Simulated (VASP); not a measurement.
A run of VASP 6.6.1:

Contents of INCAR:

```
SYSTEM = HC8
  ALGO = Normal
  DIPOL = 0.5 0.5 0.363
  EDIFF = 1E-6
  ENCUT = 520
  GGA = PE
  GGA_COMPAT = .FALSE.
  IDIPOL = 3
  ISIF = 2
  ISMEAR = 0
  LASPH = .TRUE.
  LCHARG = .FALSE.
  LDIPOL = .TRUE.
  LREAL = .FALSE.
  LWAVE = .FALSE.
  NBANDS = 26
  NELM = 120
  NELMDL = -8
  PREC = Accurate
  SIGMA = 0.05
```

KPOINTS

```
k-points
0
G
  15 15 1
  0 0 0
```

POSCAR

```
HC8
1.0
    2.5255210061      0.0000000290      0.0000000000
   -1.2627605281      2.1871653346      0.0000000000
    0.0000000000      0.0000000000     27.0221875550
C H
8 1
Direct
    1.0000000000      0.0000000000      0.2574743941
    0.6666666667      0.3333333333      0.2755117890
    0.6666666667      0.3333333333      0.3330282682
    0.3333333333      0.6666666667      0.3520194200
    0.3333333333      0.6666666667      0.4094383326
    0.0000000000      0.0000000000      0.4282429983
    0.0000000000      0.0000000000      0.4865324092
    0.6666666667      0.3333333333      0.5048677790
    1.0000000000      0.0000000000      0.2164240306
```

Potentials or basis: VASP PAW PBE potentials, release 64 (C, H).

Launch:

```sh
$ cat potpaw_PBE.64/C/POTCAR potpaw_PBE.64/H/POTCAR > POTCAR
$ mpirun -np 1 vasp_std > vasp.out
```

Hardware: 1 thread of Intel(R) Xeon(R) Processor (Emerald Rapids), on a shared host.

Question: Estimate the wall time of this run.

Answer: Run time: 4.7 min on 1 thread of Intel(R) Xeon(R) Processor (Emerald Rapids) (shared host), peak memory 0.3 GiB. Counts: scf iterations 27, k points 27.
